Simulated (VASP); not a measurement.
Here is a VASP 6.6.1 calculation.

The input POSCAR:

```
Ni
1.0
    3.8860467765      0.0000000000      0.0000000000
   -1.9430233882      3.3654152287      0.0000000000
    0.0000000000      0.0000000000      2.3348565166
Ni
3
Direct
    1.0000000000      0.0000000000      0.0000000000
    0.3333333333      0.6666666667      0.5000000000
    0.6666666667      0.3333333333      0.5000000000
```

INCAR.step1

```
SYSTEM = Ni
PREC = Accurate
ENCUT = 520
ISMEAR = -1
SIGMA = 0.1
LREAL = .False.
LASPH = .True.
NELM = 80
NBANDS = 22
GGA = PE
ALGO = Normal
EDIFF = 1E-4
LWAVE = .True.
LCHARG = .False.
```

File INCAR.step2:

```
SYSTEM = Ni
PREC = Accurate
ENCUT = 520
EDIFF = 1E-7
ISMEAR = -1
SIGMA = 0.1
LREAL = .False.
LASPH = .True.
NELM = 80
ALGO = Normal
ISIF = 2
LWAVE = .False.
LCHARG = .False.
METAGGA = R2SCAN
LMIXTAU = .True.
NBANDS = 22
ISTART = 1
```

File KPOINTS:

```
Automatic mesh
0
Gamma
  10 10 15
  0 0 0
```

Potentials or basis: VASP PAW PBE potentials, release 64 (Ni).

The run is started by

```console
$ cat potpaw_PBE.64/Ni/POTCAR > POTCAR
$ cp INCAR.step1 INCAR
$ mpirun -np 1 vasp_std > vasp.out
$ cp INCAR.step2 INCAR
$ mpirun -np 1 vasp_std > vasp.out
```

Task: Predict the band gap on the k mesh.

Result: Zero (bands 15 and 16 overlap by 0.76 eV).

Task: Predict the pressure.

Result: 10.4 GPa.

Stress tensor (GPa, compression positive):
```
10.57  0.00  0.00
 0.00 10.57  0.00
 0.00  0.00  9.99
```

Caveat: the cell stands under pressure; the PAW data sets were made with another functional, which shifts forces and pressure a little; the run has no spin polarisation. Spin polarisation is off, so any magnetic state and its effect on volume and gap are missing.

Timing: the r2SCAN single point behind this (3 atoms in its input) took 6.4 min of wall time on one MPI rank of Intel Xeon Platinum 8259CL (Skylake/Cascade Lake). The host was shared with other jobs, which can slow a run.
